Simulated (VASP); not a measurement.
Here is a VASP 6.6.1 calculation.

INCAR

```
ALGO = Normal
EDIFF = 1E-6
ENCUT = 520
GGA = PE
ISIF = 2
ISMEAR = -1
LASPH = T
LCHARG = F
LREAL = F
LWAVE = F
NBANDS = 46
NELM = 80
PREC = Accurate
SIGMA = 0.02
```

Contents of KPOINTS:

```
k-points
0
Gamma
  8 6 1
```

Contents of POSCAR:

```
GaN
1.0
    3.2162655405      0.0000000000      0.0000000000
    0.0000000000      4.5484863476      0.0000000000
    0.0000000000      0.0000000000     20.8244000000
Ga N
4 4
Direct
    0.0000000000      0.8388526372      0.3947853182
    0.5000000000      0.3829061757      0.4578318904
    0.0000000000      0.8829060040      0.5421681881
    0.5000000000      0.3388527936      0.6052146853
    0.5000000000      0.6389935103      0.3826538084
    0.0000000000      0.1392475005      0.4609881059
    0.5000000000      0.6392475587      0.5390118585
    0.0000000000      0.1389938199      0.6173461441
```

Potentials or basis: VASP PAW PBE potentials, release 64 (Ga_d, N).

Command:

```sh
$ cat potpaw_PBE.64/Ga_d/POTCAR potpaw_PBE.64/N/POTCAR > POTCAR
$ mpirun -np 1 vasp_std > vasp.out
```

Question: What does it give for the largest force?

Answer: 0.025 eV/Å.

Question: What does it give for the band gap on the k mesh?

Answer: 1.53 eV, indirect (least direct gap 1.71 eV).

Forces on the atoms (eV/Å):
```
Ga   0.000 -0.022 -0.012
Ga   0.000 -0.004 -0.006
Ga   0.000 -0.004  0.006
Ga   0.000 -0.022  0.012
N    0.000  0.020 -0.003
N    0.000  0.006 -0.006
N    0.000  0.006  0.006
N    0.000  0.020  0.003
```

Cost: the PBE single point behind this (8 atoms in its input) took 7.9 min of wall time on one MPI rank of AMD EPYC 7R43 (Zen 3). The host was shared, so the time is rough.
